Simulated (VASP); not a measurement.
**C: G0W0 quasiparticle levels with PBE**

The system is C.

```xyz
2
Lattice="-0.0259 1.7898 1.7898 1.7898 -0.0259 1.7898 1.7898 1.7898 -0.0259" Properties=species:S:1:pos:R:3 pbc="T T T"
C    -0.0003   -0.0003   -0.0003
C     0.8887    0.8887    0.8887
```

* Program: VASP 6.6.1
* Task: G0W0 quasiparticle levels
* Functional: PBE
* Potentials or basis: VASP PAW PBE potentials, release 64 (C_GW)
* Cutoff: 500 eV
* k mesh: 6 × 6 × 6
* Occupations: gaussian, width 0.01 eV
* Spin: no spin polarisation
* Dipole correction: no
* GW scheme: G0W0
* GW iterations: 1
* Cutoff of the response function: 150
* Frequency points: 96
* Empty bands: 48
* Further INCAR settings: ALGO = EVGW0; EDIFF = 1e-08; NBANDS = 52

```yaml
Quasiparticle_gap: 5.31 eV
Least_direct_quasiparticle_gap: 6.94 eV
Band_gap_of_the_starting_levels_on_the_mesh: 4.06 eV
Least_direct_gap_of_the_starting_levels_on_the_mesh: 5.29 eV
```

Wall time 9.2 min on 1 thread of Intel Xeon 8259CL, on a shared host, peak memory 0.22 GiB.

Caveat: the k points lie up to 0.50 Å⁻¹ apart; bands, screening cutoff and mesh are small and nothing is extrapolated, so the quasiparticle values aren't converged.
